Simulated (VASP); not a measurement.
# MgNb2O4 (P3m1) in VASP: single point with PBE

Aim: the single point of MgNb2O4 with PBE.

All numbers are computed with VASP 6.6.1; they aren't measurements. Logs are shortened: lines on timing, memory, paths and dates and some standing lists are left out, and cuts for length are marked.

## (1) The cell of the first run

The structure is trigonal, space group P3m1 (No. 156). The conventional cell has a = 3.456 Å, b = 3.456 Å, c = 8.249 Å, α = 90.00°, β = 90.00°, γ = 120.00°. Mg (site symmetry 3m) has 5 O at 1.99 to 2.28 Å within 2.6 Å. Nb (site symmetry 3m) has 6 O at 2.03 to 2.28 Å within 2.7 Å. Nb (site symmetry 3m) has 5 O at 2.02 to 2.20 Å within 2.7 Å. Within 2.7 Å of O (site symmetry 3m) lie 3 Mg at 2.05 Å and 1 Nb at 2.10 Å and 3 O at 2.69 Å. Within 2.7 Å of O (site symmetry 3m) lie 4 Nb at 2.03 to 2.20 Å and 3 O at 2.49 Å. O (site symmetry 3m) has 1 Mg at 1.99 Å and 3 Nb at 2.28 Å and 3 O at 2.49 Å within 2.6 Å. Within 2.7 Å of O (site symmetry 3m) lie 3 Nb at 2.02 Å and 1 Mg at 2.28 Å and 3 O at 2.69 Å.

The cell was generated, and may not be a known phase.

## (2) Single point, PBE

INCAR

```
SYSTEM = MgNb2O4
  ALGO = Normal
  EDIFF = 1E-6
  ENCUT = 600
  GGA = PE
  GGA_COMPAT = .False.
  ISIF = 2
  ISMEAR = 0
  LASPH = .True.
  LCHARG = .False.
  LREAL = .False.
  LWAVE = .False.
  NBANDS = 35
  NELM = 120
  PREC = Accurate
  SIGMA = 0.15
```

KPOINTS

```
k-points
0
Gamma
  4 4 2
  0 0 0
```

POSCAR

```
MgNb2O4
1.0
    3.4558632886      0.0000000000      0.0000000000
   -1.7279316443      2.9928653999      0.0000000000
    0.0000000000      0.0000000000      8.2489864967
Mg Nb O
1 2 4
Direct
    0.0000000000      0.0000000000      0.7228705445
    0.6666666667      0.3333333333      0.3478788424
    0.3333333333      0.6666666667      0.0349671085
    0.3333333333      0.6666666667      0.7800036008
    0.3333333333      0.6666666667      0.3018464734
    0.0000000000      0.0000000000      0.4815678495
    0.0000000000      0.0000000000      0.9988656409
```

Potentials or basis: VASP PAW PBE potentials, release 64 (Mg, Nb_sv, O).

Launch:

```sh
cat potpaw_PBE.64/Mg/POTCAR potpaw_PBE.64/Nb_sv/POTCAR potpaw_PBE.64/O/POTCAR > POTCAR
mpirun -np 1 vasp_std > vasp.out
```

OUTCAR:

```text
SYSTEM = MgNb2O4
   EDIFF = 1E-6
   ENCUT = 600
   GGA = PE
   ISIF = 2
   ISMEAR = 0
   LASPH = .True.
   LREAL = .False.
   NELM = 120
   PREC = Accurate

 ion  position               nearest neighbor table
   1  0.000  0.000  0.723-   6 1.99   4 2.05   4 2.05   4 2.05   7 2.28   3 3.26   3 3.26   3 3.26

   2  0.667  0.333  0.348-   5 2.03   5 2.03   5 2.03   6 2.28   6 2.28   6 2.28
   3  0.333  0.667  0.035-   7 2.02   7 2.02   7 2.02   4 2.10   5 2.20   1 3.26   1 3.26   1 3.26

   4  0.333  0.667  0.780-   1 2.05   1 2.05   1 2.05   3 2.10
   5  0.333  0.667  0.302-   2 2.03   2 2.03   2 2.03   3 2.20
   6  0.000  0.000  0.482-   1 1.99   2 2.28   2 2.28   2 2.28
   7  0.000  0.000  0.999-   3 2.02   3 2.02   3 2.02   1 2.28

  LATTYP: Found a hexagonal cell.
 ALAT       =     3.4558632886
 C/A-ratio  =     2.3869539411

  Lattice vectors:

 A1 = (   3.4558632886,   0.0000000000,   0.0000000000)
 A2 = (  -1.7279316443,   2.9928653999,   0.0000000000)
 A3 = (   0.0000000000,   0.0000000000,   8.2489864967)

Analysis of symmetry for initial positions (statically):
=====================================================================
 Subroutine PRICEL returns:
 Original cell was already a primitive cell.

 Routine SETGRP: Setting up the symmetry group for a
 hexagonal supercell.

 Subroutine GETGRP returns: Found  6 space group operations
 (whereof  6 operations were pure point group operations)
 out of a pool of 24 trial point group operations.

The static configuration has the point symmetry C_3v.

Analysis of symmetry for dynamics (positions and initial velocities):
=====================================================================
 Subroutine PRICEL returns:
 Original cell was already a primitive cell.

 Routine SETGRP: Setting up the symmetry group for a
 hexagonal supercell.

 Subroutine GETGRP returns: Found  6 space group operations
 (whereof  6 operations were pure point group operations)
 out of a pool of 24 trial point group operations.

The dynamic configuration has the point symmetry C_3v.

 Subroutine INISYM returns: Found  6 space group operations
 (whereof  6 operations are pure point group operations),
 and found     1 'primitive' translations

----------------------------------------------------------------------------------------

                                     Primitive cell

  volume of cell :      85.3187

  direct lattice vectors                    reciprocal lattice vectors
     3.455863289  0.000000000  0.000000000     0.289363298  0.167063978  0.000000000
    -1.727931644  2.992865400  0.000000000     0.000000000  0.334127956  0.000000000
     0.000000000  0.000000000  8.248986497     0.000000000  0.000000000  0.121227014

  length of vectors
     3.455863289  3.455863289  8.248986497     0.334127956  0.334127956  0.121227014

  position of ions in fractional coordinates (direct lattice)
     0.000000000  0.000000000  0.722870544
     0.666666667  0.333333333  0.347878842
     0.333333333  0.666666667  0.034967108
     0.333333333  0.666666667  0.780003601
     0.333333333  0.666666667  0.301846473
     0.000000000  0.000000000  0.481567850
     0.000000000  0.000000000  0.998865641

  ion indices of the primitive-cell ions
   primitive index   ion index
                 1           1
                 2           2
                 3           3
                 4           4
                 5           5
                 6           6
                 7           7

----------------------------------------------------------------------------------------

 KPOINTS: k-points

Automatic generation of k-mesh.
 Grid dimensions read from file:
 generate k-points for:    4    4    2

 Generating k-lattice:

  Cartesian coordinates                     Fractional coordinates (reciprocal lattice)
     0.072340825  0.041765995  0.000000000     0.250000000  0.000000000  0.000000000
     0.000000000  0.083531989  0.000000000     0.000000000  0.250000000  0.000000000
     0.000000000  0.000000000  0.060613507     0.000000000  0.000000000  0.500000000

  Length of vectors
     0.083531989  0.083531989  0.060613507

  Shift w.r.t. Gamma in fractional coordinates (k-lattice)
     0.000000000  0.000000000  0.000000000

 Subroutine IBZKPT returns following result:
 ===========================================

 Found      8 irreducible k-points:

 Following reciprocal coordinates:
            Coordinates               Weight
  0.000000  0.000000  0.000000      1.000000
  0.250000  0.000000  0.000000      6.000000
  0.500000  0.000000  0.000000      3.000000
  0.250000  0.250000  0.000000      6.000000
  0.000000  0.000000  0.500000      1.000000
  0.250000  0.000000  0.500000      6.000000
  0.500000  0.000000  0.500000      3.000000
  0.250000  0.250000  0.500000      6.000000
   k-points           NKPTS =      8   k-points in BZ     NKDIM =      8   number of bands    NBANDS=     35
   number of dos      NEDOS =    301   number of ions     NIONS =      7
   total plane-waves  NPLWV =  54880
   dimension x,y,z NGX =    28 NGY =   28 NGZ =   70
   dimension x,y,z NGXF=    56 NGYF=   56 NGZF=  140
   ions per type =               1   2   4
   NGX,Y,Z   is equivalent  to a cutoff of  13.47, 13.47, 14.11 a.u.
   NGXF,Y,Z  is equivalent  to a cutoff of  26.94, 26.94, 28.21 a.u.
 SYSTEM =  MgNb2O4
   PREC   = accura    normal or accurate (medium, high low for compatibility)
   ISTART =      0    job   : 0-new  1-cont  2-samecut
   ICHARG =      2    charge: 1-file 2-atom 10-const
   ISPIN  =      1    spin polarized calculation?
   LNONCOLLINEAR =      F non collinear calculations
   LSORBIT =      F    spin-orbit coupling
   LASPH  =      T    aspherical Exc in radial PAW
   ENCUT  =  600.0 eV  44.10 Ry    6.64 a.u.   6.90  6.90 16.48*2*pi/ulx,y,z
   NELM   =    120;   NELMIN=  2; NELMDL= -5     # of ELM steps
   EDIFF  = 0.1E-05   stopping-criterion for ELM
   LREAL  =      F    real-space projection
[... 7 lines left out ...]
   TEBEG  =    0.0;   TEEND  =   0.0 temperature during run
   PSTRESS=    0.0 pullay stress
   NELECT =      52.0000    total number of electrons
   NUPDOWN=      -1.0000    fix difference up-down
   EMIN   =  10.00;   EMAX   =-10.00  energy-range for DOS
   EFERMI =   0.00;   METHOD = LEGACY
   ISMEAR =     0;   SIGMA  =   0.15  broadening in eV -4-tet -1-fermi 0-gaus
   EFERMI_NEDOS =   21; number of points for ismear=-14 and -15
   IALGO  =     38    algorithm
   IMIX   =      4    mixing-type and parameters
     AMIX     =   0.40;   BMIX     =  1.00
     AMIX_MAG =   1.60;   BMIX_MAG =  1.00
  volume/ion in A,a.u.               =      12.19        82.25
  Fermi-wavevector in a.u.,A,eV,Ry     =   1.388016  2.622970 26.212830  1.926589
  Thomas-Fermi vector in A             =   2.512182
   LORBIT       =      0    0 simple, 1 ext, 2 COOP (PROOUT), +10 PAW based schemes
   GGA     = PE    functional components
   LHFCALC =     F    Hartree Fock is set to
   AEXX    =    0.0000 exact exchange contribution
   IVDW    =     0    specifies the selected vdW correction
   LEPSILON=     F    determine dielectric tensor
   LRPA    =     F    only Hartree local field effects (RPA)
 non-spin polarized calculation
 Gauss-broadening in eV      SIGMA  =   0.15
  energy-cutoff  :      600.00
  volume of cell :       85.32
 maximum number of plane-waves:      2870
 NGX is ok and might be reduce to    28

 number of electron      52.0000000 magnetization

 Free energy of the ion-electron system (eV)
  ---------------------------------------------------
  ext. energy  EPLUGINS =         0.00000000
  ---------------------------------------------------
  free energy    TOTEN  =       -57.14187948 eV

  energy without entropy =      -57.08806174  energy(sigma->0) =      -57.11497061

 E-fermi :   7.9875     XC(G=0): -11.1209

 val. band max:        7.9660660005   @ k =   0.5000   0.0000   0.5000
 cond. band min:       8.0202494397   @ k =   0.0000   0.0000   0.5000
 fundamental gap:      0.0541834393
 Fermi energy:         7.9875418177

 k-point     1 :       0.0000    0.0000    0.0000
  band No.  band energies     occupation
      1     -48.4251      2.00000
      2     -48.3856      2.00000
      3     -24.6577      2.00000
      4     -24.4587      2.00000
      5     -24.4587      2.00000
      6     -24.3709      2.00000
[... 27 lines left out ...]
     34      12.6790      0.00000
     35      13.4983      0.00000

 k-point     2 :       0.2500    0.0000    0.0000
  band No.  band energies     occupation
      1     -48.4061      2.00000
      2     -48.3754      2.00000
      3     -24.7726      2.00000
      4     -24.6269      2.00000
      5     -24.5368      2.00000
      6     -24.5062      2.00000
[... 27 lines left out ...]
     34      12.0415      0.00000
     35      12.5731      0.00000

 k-point     3 :       0.5000    0.0000    0.0000
  band No.  band energies     occupation
      1     -48.3852      2.00000
      2     -48.3669      2.00000
      3     -24.9901      2.00000
      4     -24.8496      2.00000
      5     -24.5527      2.00000
      6     -24.4993      2.00000
[... 27 lines left out ...]
     34      12.2532      0.00000
     35      12.8688      0.00000

 k-point     4 :       0.2500    0.2500    0.0000
  band No.  band energies     occupation
      1     -48.3853      2.00000
      2     -48.3669      2.00000
      3     -24.9173      2.00000
      4     -24.7946      2.00000
      5     -24.6261      2.00000
      6     -24.5329      2.00000
[... 27 lines left out ...]
     34      12.2986      0.00000
     35      13.0508      0.00000

 k-point     5 :       0.0000    0.0000    0.5000
  band No.  band energies     occupation
      1     -48.4251      2.00000
      2     -48.3856      2.00000
      3     -24.6573      2.00000
      4     -24.4587      2.00000
      5     -24.4587      2.00000
      6     -24.3709      2.00000
[... 27 lines left out ...]
     34      12.6773      0.00000
     35      13.4682      0.00000

 k-point     6 :       0.2500    0.0000    0.5000
  band No.  band energies     occupation
      1     -48.4061      2.00000
      2     -48.3754      2.00000
      3     -24.7727      2.00000
      4     -24.6269      2.00000
      5     -24.5365      2.00000
      6     -24.5062      2.00000
[... 27 lines left out ...]
     34      12.0559      0.00000
     35      12.5799      0.00000

 k-point     7 :       0.5000    0.0000    0.5000
  band No.  band energies     occupation
      1     -48.3852      2.00000
      2     -48.3669      2.00000
      3     -24.9901      2.00000
      4     -24.8496      2.00000
      5     -24.5527      2.00000
      6     -24.4991      2.00000
[... 27 lines left out ...]
     34      12.2636      0.00000
     35      13.1522      0.00000

 k-point     8 :       0.2500    0.2500    0.5000
  band No.  band energies     occupation
      1     -48.3853      2.00000
      2     -48.3669      2.00000
      3     -24.9174      2.00000
      4     -24.7946      2.00000
      5     -24.6261      2.00000
      6     -24.5329      2.00000
[... 27 lines left out ...]
     34      12.2879      0.00000
     35      13.1818      0.00000

------------------------ aborting loop because EDIFF is reached ----------------------------------------

  FORCE on cell =-STRESS in cart. coord.  units (eV):
  Direction    XX          YY          ZZ          XY          YZ          ZX
  --------------------------------------------------------------------------------------
  -------------------------------------------------------------------------------------
  Total       -0.1266426     -0.1266426     -0.2662824      0.0000000     -0.0000000      0.0000000
  in kB       -2.3781868     -2.3781868     -5.0004454      0.0000000     -0.0000000      0.0000000
  external PRESSURE =      -3.2522730 kB  Pullay stress =       0.0000000 kB

 VOLUME and BASIS-vectors are now :
 -----------------------------------------------------------------------------
  energy-cutoff  :      600.00
  volume of cell :       85.32
      direct lattice vectors                 reciprocal lattice vectors
     3.455863289  0.000000000  0.000000000     0.289363298  0.167063978  0.000000000
    -1.727931644  2.992865400  0.000000000     0.000000000  0.334127956  0.000000000
     0.000000000  0.000000000  8.248986497     0.000000000  0.000000000  0.121227014

 POSITION                                       TOTAL-FORCE (eV/Angst)
 -----------------------------------------------------------------------------------
      0.00000      0.00000      5.96295         0.000000     -0.000000     -0.030727
      1.72793      0.99762      2.86965        -0.000000      0.000000      0.021526
     -0.00000      1.99524      0.28844         0.000000      0.000000     -0.004261
     -0.00000      1.99524      6.43424         0.000000      0.000000      0.025540
     -0.00000      1.99524      2.48993        -0.000000     -0.000000      0.000160
      0.00000      0.00000      3.97245         0.000000     -0.000000     -0.006701
      0.00000      0.00000      8.23963         0.000000     -0.000000     -0.005537
 -----------------------------------------------------------------------------------
    total drift:                                0.000001     -0.000001      0.000662

  FREE ENERGIE OF THE ION-ELECTRON SYSTEM (eV)
  ---------------------------------------------------
  free  energy   TOTEN  =       -57.1418794838 eV

  energy  without entropy=      -57.0880617399  energy(sigma->0) =      -57.11497061
```

Wall time 44 s (1 thread of Intel Xeon 8481C, shared host); peak memory 0.23 GiB.

Results:

```yaml
Free_energy: -57.1419 eV
Pressure: -0.3 GPa
Largest_force: 0.031 eV/Å
Band_gap_on_the_k_mesh: zero (bands 26 and 27 overlap by 0.36 eV)
```

Forces in eV/Å, atoms in the order of the input:
```
Mg   0.000  0.000 -0.031
Nb   0.000  0.000  0.022
Nb   0.000  0.000 -0.004
O    0.000  0.000  0.026
O    0.000  0.000  0.000
O    0.000  0.000 -0.007
O    0.000  0.000 -0.006
```

Stress tensor (GPa, compression positive):
```
-0.24  0.00  0.00
 0.00 -0.24  0.00
 0.00  0.00 -0.50
```

Caveat: the k points lie up to 0.52 Å⁻¹ apart.

The gap in the log of VASP goes by the Fermi energy; the results here count the filled bands.